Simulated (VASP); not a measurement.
# Zn (Fd-3m) in VASP: relaxation of cell and atoms with PBEsol

Aim: the relaxation of cell and atoms of Zn with PBEsol.

Program: VASP 6.6.1. These are calculated values, not measurements. Logs are shortened: lines on timing, memory, paths and dates and some standing lists are left out, and cuts for length are marked.

### 1 The cell of the first run

Symmetry: Fd-3m, No. 227, cubic system. The conventional cell has a = 5.660 Å, b = 5.660 Å, c = 5.660 Å, α = 90.00°, β = 90.00°, γ = 90.00°. Within 3.2 Å of Zn (site symmetry -43m) lie 4 Zn at 2.45 Å.

This isn't the form of Zn at room conditions, which is hcp.

### 2 Relaxation of cell and atoms, PBEsol

File INCAR:

```
SYSTEM = Zn
PREC = Accurate ; ENCUT = 600
EDIFF = 1E-7 ; ISMEAR = 0
SIGMA = 0.1 ; LREAL = .False.
LASPH = .True. ; NELM = 60
ALGO = Normal ; ISIF = 3
LWAVE = .False. ; LCHARG = .False.
GGA = PS ; IBRION = 2
NSW = 80 ; EDIFFG = -0.01
```

File KPOINTS:

```
Automatic mesh
0
Gamma
  14 14 14
  0 0 0
```

File POSCAR:

```
Zn
1.0
    0.0000000000      2.8300764156      2.8300764156
    2.8300764156      0.0000000000      2.8300764156
    2.8300764156      2.8300764156      0.0000000000
Zn
2
Direct
    0.0000000000      0.0000000000      0.0000000000
    0.2500000000      0.2500000000      0.2500000000
```

Potentials or basis: VASP PAW PBE potentials, release 64 (Zn).

On the command line:

```
> cat potpaw_PBE.64/Zn/POTCAR > POTCAR
> mpirun -np 1 vasp_std > vasp.out
```

OUTCAR:

```text
SYSTEM = Zn
   PREC = Accurate
   ENCUT = 600
   EDIFF = 1E-7
   ISMEAR = 0
   LREAL = .False.
   LASPH = .True.
   NELM = 60
   ISIF = 3
   GGA = PS
   IBRION = 2
   NSW = 80
   EDIFFG = -0.01

 ion  position               nearest neighbor table
   1  0.000  0.000  0.000-   2 2.45   2 2.45   2 2.45   2 2.45
   2  0.250  0.250  0.250-   1 2.45   1 2.45   1 2.45   1 2.45

  LATTYP: Found a face centered cubic cell.
 ALAT       =     5.6601528312

  Lattice vectors:

 A1 = (   0.0000000000,   2.8300764156,   2.8300764156)
 A2 = (   2.8300764156,   0.0000000000,   2.8300764156)
 A3 = (   2.8300764156,   2.8300764156,   0.0000000000)

Analysis of symmetry for initial positions (statically):
=====================================================================
 Subroutine PRICEL returns:
 Original cell was already a primitive cell.

 Routine SETGRP: Setting up the symmetry group for a
 face centered cubic supercell.

 Subroutine GETGRP returns: Found 48 space group operations
 (whereof 24 operations were pure point group operations)
 out of a pool of 48 trial point group operations.

The static configuration has the point symmetry T_d .
 The point group associated with its full space group is O_h .

Analysis of symmetry for dynamics (positions and initial velocities):
=====================================================================
 Subroutine PRICEL returns:
 Original cell was already a primitive cell.

 Routine SETGRP: Setting up the symmetry group for a
 face centered cubic supercell.

 Subroutine GETGRP returns: Found 48 space group operations
 (whereof 24 operations were pure point group operations)
 out of a pool of 48 trial point group operations.

The dynamic configuration has the point symmetry T_d .
 The point group associated with its full space group is O_h .

 Subroutine INISYM returns: Found 48 space group operations
 (whereof 24 operations are pure point group operations),
 and found     1 'primitive' translations

----------------------------------------------------------------------------------------

                                     Primitive cell

  volume of cell :      45.3340

  direct lattice vectors                    reciprocal lattice vectors
     0.000000000  2.830076416  2.830076416    -0.176673675  0.176673675  0.176673675
     2.830076416  0.000000000  2.830076416     0.176673675 -0.176673675  0.176673675
     2.830076416  2.830076416  0.000000000     0.176673675  0.176673675 -0.176673675

  length of vectors
     4.002332449  4.002332449  4.002332449     0.306007781  0.306007781  0.306007781

  position of ions in fractional coordinates (direct lattice)
     0.000000000  0.000000000  0.000000000
     0.250000000  0.250000000  0.250000000

  ion indices of the primitive-cell ions
   primitive index   ion index
                 1           1
                 2           2

----------------------------------------------------------------------------------------

 KPOINTS: Automatic mesh

Automatic generation of k-mesh.
 Grid dimensions read from file:
 generate k-points for:   14   14   14

 Generating k-lattice:

  Cartesian coordinates                     Fractional coordinates (reciprocal lattice)
    -0.012619548  0.012619548  0.012619548     0.071428571  0.000000000  0.000000000
     0.012619548 -0.012619548  0.012619548     0.000000000  0.071428571  0.000000000
     0.012619548  0.012619548 -0.012619548     0.000000000  0.000000000  0.071428571

  Length of vectors
     0.021857699  0.021857699  0.021857699

  Shift w.r.t. Gamma in fractional coordinates (k-lattice)
     0.000000000  0.000000000  0.000000000

 Subroutine IBZKPT returns following result:
 ===========================================

 Found    104 irreducible k-points:

 Following reciprocal coordinates:
            Coordinates               Weight
  0.000000  0.000000  0.000000      1.000000
  0.071429  0.000000  0.000000      8.000000
  0.142857  0.000000  0.000000      8.000000
  0.214286  0.000000  0.000000      8.000000
  0.285714  0.000000  0.000000      8.000000
  0.357143  0.000000  0.000000      8.000000
[... 16 lines left out ...]
  0.214286  0.142857  0.000000     24.000000
  0.285714  0.142857  0.000000     24.000000
 [... further k-points ...]
   k-points           NKPTS =    104   k-points in BZ     NKDIM =    104   number of bands    NBANDS=     16
   number of dos      NEDOS =    301   number of ions     NIONS =      2
   total plane-waves  NPLWV =  32768
   dimension x,y,z NGX =    32 NGY =   32 NGZ =   32
   dimension x,y,z NGXF=    64 NGYF=   64 NGZF=   64
   ions per type =               2
   NGX,Y,Z   is equivalent  to a cutoff of  13.29, 13.29, 13.29 a.u.
   NGXF,Y,Z  is equivalent  to a cutoff of  26.58, 26.58, 26.58 a.u.
 SYSTEM =  Zn
   PREC   = accura    normal or accurate (medium, high low for compatibility)
   ISTART =      0    job   : 0-new  1-cont  2-samecut
   ICHARG =      2    charge: 1-file 2-atom 10-const
   ISPIN  =      1    spin polarized calculation?
   LNONCOLLINEAR =      F non collinear calculations
   LSORBIT =      F    spin-orbit coupling
   LASPH  =      T    aspherical Exc in radial PAW
   ENCUT  =  600.0 eV  44.10 Ry    6.64 a.u.   7.99  7.99  7.99*2*pi/ulx,y,z
   NELM   =     60;   NELMIN=  2; NELMDL= -5     # of ELM steps
   EDIFF  = 0.1E-06   stopping-criterion for ELM
   LREAL  =      F    real-space projection
   EDIFFG = -.1E-01   stopping-criterion for IOM
   NSW    =     80    number of steps for IOM
   IBRION =      2    ionic relax: 0-MD 1-quasi-New 2-CG
   NFREE  =      1    steps in history (QN), initial steepest desc. (CG)
   ISIF   =      3    stress and relaxation
   ISYM   =      2    0-nonsym 1-usesym 2-fastsym
   POTIM  = 0.5000    time-step for ionic-motion
   TEBEG  =    0.0;   TEEND  =   0.0 temperature during run
   PSTRESS=    0.0 pullay stress
   NELECT =      24.0000    total number of electrons
   NUPDOWN=      -1.0000    fix difference up-down
   EMIN   =  10.00;   EMAX   =-10.00  energy-range for DOS
   EFERMI =   0.00;   METHOD = LEGACY
   ISMEAR =     0;   SIGMA  =   0.10  broadening in eV -4-tet -1-fermi 0-gaus
   EFERMI_NEDOS =   21; number of points for ismear=-14 and -15
   IALGO  =     38    algorithm
   IMIX   =      4    mixing-type and parameters
     AMIX     =   0.40;   BMIX     =  1.00
     AMIX_MAG =   1.60;   BMIX_MAG =  1.00
  volume/ion in A,a.u.               =      22.67       152.96
  Fermi-wavevector in a.u.,A,eV,Ry     =   1.324353  2.502664 23.863405  1.753911
  Thomas-Fermi vector in A             =   2.453894
   LORBIT       =      0    0 simple, 1 ext, 2 COOP (PROOUT), +10 PAW based schemes
   GGA     = PS    functional components
   LHFCALC =     F    Hartree Fock is set to
   AEXX    =    0.0000 exact exchange contribution
   IVDW    =     0    specifies the selected vdW correction
   LEPSILON=     F    determine dielectric tensor
   LRPA    =     F    only Hartree local field effects (RPA)
 conjugate gradient relaxation of ions
 non-spin polarized calculation
 Gauss-broadening in eV      SIGMA  =   0.10
  energy-cutoff  :      600.00
  volume of cell :       45.33
 maximum number of plane-waves:      1532
   NGX = 15   NGY = 15   NGZ = 15

--------------------------------------- Ionic step        1  -------------------------------------------

 number of electron      23.9999980 magnetization

 Free energy of the ion-electron system (eV)
  ---------------------------------------------------
  ext. energy  EPLUGINS =         0.00000000
  ---------------------------------------------------
  free energy    TOTEN  =        -1.96013946 eV

  energy without entropy =       -1.95541318  energy(sigma->0) =       -1.95777632

------------------------ aborting loop because EDIFF is reached ----------------------------------------

  FORCE on cell =-STRESS in cart. coord.  units (eV):
  Direction    XX          YY          ZZ          XY          YZ          ZX
  --------------------------------------------------------------------------------------
  -------------------------------------------------------------------------------------
  Total        0.0244537      0.0244537      0.0244537     -0.0000000      0.0000000     -0.0000000
  in kB        0.8642315      0.8642315      0.8642315     -0.0000000      0.0000000     -0.0000000
  external PRESSURE =       0.8642315 kB  Pullay stress =       0.0000000 kB

 VOLUME and BASIS-vectors are now :
 -----------------------------------------------------------------------------
  energy-cutoff  :      600.00
  volume of cell :       45.33
      direct lattice vectors                 reciprocal lattice vectors
     0.000000000  2.830076416  2.830076416    -0.176673675  0.176673675  0.176673675
     2.830076416  0.000000000  2.830076416     0.176673675 -0.176673675  0.176673675
     2.830076416  2.830076416  0.000000000     0.176673675  0.176673675 -0.176673675

 POSITION                                       TOTAL-FORCE (eV/Angst)
 -----------------------------------------------------------------------------------
      0.00000      0.00000      0.00000         0.000000      0.000000      0.000000
      1.41504      1.41504      1.41504        -0.000000     -0.000000     -0.000000
 -----------------------------------------------------------------------------------
    total drift:                               -0.000000     -0.000000      0.000000

  FREE ENERGIE OF THE ION-ELECTRON SYSTEM (eV)
  ---------------------------------------------------
  free  energy   TOTEN  =        -1.9601394623 eV

  energy  without entropy=       -1.9554131836  energy(sigma->0) =       -1.95777632

--------------------------------------- Ionic step        2  -------------------------------------------

 number of electron      23.9999982 magnetization

 Free energy of the ion-electron system (eV)
  ---------------------------------------------------
  ext. energy  EPLUGINS =         0.00000000
  ---------------------------------------------------
  free energy    TOTEN  =        -1.96016197 eV

  energy without entropy =       -1.95541736  energy(sigma->0) =       -1.95778967

 E-fermi :   0.4056     XC(G=0):  -9.5005

 val. band max:        0.4008978881   @ k =   0.3571   0.1429   0.0714
 cond. band min:       0.4628508848   @ k =  -0.3571   0.2857   0.0714
 fundamental gap:      0.0619529967
 Fermi energy:         0.4055911632

 k-point     1 :       0.0000    0.0000    0.0000
  band No.  band energies     occupation
      1      -7.5030      2.00000
      2      -7.2129      2.00000
      3      -7.2129      2.00000
      4      -7.2129      2.00000
      5      -7.1656      2.00000
      6      -7.1656      2.00000
[... 8 lines left out ...]
     15       7.4598      0.00000
     16       7.4598      0.00000

 k-point     2 :       0.0714    0.0000    0.0000
  band No.  band energies     occupation
      1      -7.4427      2.00000
      2      -7.2319      2.00000
      3      -7.2319      2.00000
      4      -7.2113      2.00000
      5      -7.1403      2.00000
      6      -7.1403      2.00000
[... 8 lines left out ...]
     15       7.5696      0.00000
     16       7.7479      0.00000

 k-point     3 :       0.1429    0.0000    0.0000
  band No.  band energies     occupation
      1      -7.2862      2.00000
      2      -7.2546      2.00000
      3      -7.2546      2.00000
      4      -7.1973      2.00000
      5      -7.1011      2.00000
      6      -7.1011      2.00000
[... 8 lines left out ...]
     15       7.3292      0.00000
     16       8.2653      0.00000
[... 362 lines left out ...]
 k-point    23 :       0.2143    0.1429    0.0000
  band No.  band energies     occupation
      1      -7.3114      2.00000
      2      -7.2231      2.00000
      3      -7.2201      2.00000
      4      -7.0885      2.00000
      5      -7.0461      2.00000
      6      -7.0088      2.00000
[... 8 lines left out ...]
     15       6.3922      0.00000
     16       8.4257      0.00000

 k-point    24 :       0.2857    0.1429    0.0000
  band No.  band energies     occupation
      1      -7.3193      2.00000
      2      -7.2292      2.00000
      3      -7.2188      2.00000
      4      -7.0599      2.00000
      5      -6.9776      2.00000
      6      -6.9414      2.00000
[... 8 lines left out ...]
     15       6.6666      0.00000
     16       8.4612      0.00000

 [... further k-points ...]

------------------------ aborting loop because EDIFF is reached ----------------------------------------

  FORCE on cell =-STRESS in cart. coord.  units (eV):
  Direction    XX          YY          ZZ          XY          YZ          ZX
  --------------------------------------------------------------------------------------
  -------------------------------------------------------------------------------------
  Total        0.0046507      0.0046507      0.0046507      0.0000000      0.0000000      0.0000000
  in kB        0.1640736      0.1640736      0.1640736      0.0000000      0.0000000      0.0000000
  external PRESSURE =       0.1640736 kB  Pullay stress =       0.0000000 kB

 VOLUME and BASIS-vectors are now :
 -----------------------------------------------------------------------------
  energy-cutoff  :      600.00
  volume of cell :       45.41
      direct lattice vectors                 reciprocal lattice vectors
     0.000000000  2.831745750  2.831745750    -0.176569524  0.176569524  0.176569524
     2.831745750 -0.000000000  2.831745750     0.176569524 -0.176569524  0.176569524
     2.831745750  2.831745750 -0.000000000     0.176569524  0.176569524 -0.176569524

 POSITION                                       TOTAL-FORCE (eV/Angst)
 -----------------------------------------------------------------------------------
      0.00000      0.00000      0.00000         0.000000      0.000000      0.000000
      1.41587      1.41587      1.41587        -0.000000     -0.000000     -0.000000
 -----------------------------------------------------------------------------------
    total drift:                               -0.000000      0.000000      0.000000

  FREE ENERGIE OF THE ION-ELECTRON SYSTEM (eV)
  ---------------------------------------------------
  free  energy   TOTEN  =        -1.9601619692 eV

  energy  without entropy=       -1.9554173615  energy(sigma->0) =       -1.95778967

 reached required accuracy - stopping structural energy minimisation
```

Run time: 84 s. Hardware: 1 thread of Oxide Virtual Turin-like, shared host; peak memory 0.19 GiB.

What came out:

```yaml
Free_energy: -1.9602 eV
Relaxed_volume: 22.71 Å³/atom
Relaxed_cell: a = 4.005 Å, b = 4.005 Å, c = 4.005 Å, α = 60.00°, β = 60.00°, γ = 60.00°
Space_group_after_relaxing_to_0.1_Å: Fd-3m (No. 227)
Energy_gained_by_relaxing: 0.0 meV/atom
Ionic_steps: 2
Pressure_after_relaxing: 0.0 GPa
Band_gap_on_the_k_mesh: zero (bands 12 and 13 overlap by 6.40 eV)
```

Final structure:
```
Zn
1.0
     0.00000    2.83175    2.83175
     2.83175    0.00000    2.83175
     2.83175    2.83175    0.00000
Zn
2
Cartesian
  0.0000 0.0000 0.0000
  1.4159 1.4159 1.4159
```

Caveat: the PAW data sets were made with another functional, which shifts forces and pressure a little.

The gap in the log of VASP goes by the Fermi energy; the results here count the filled bands.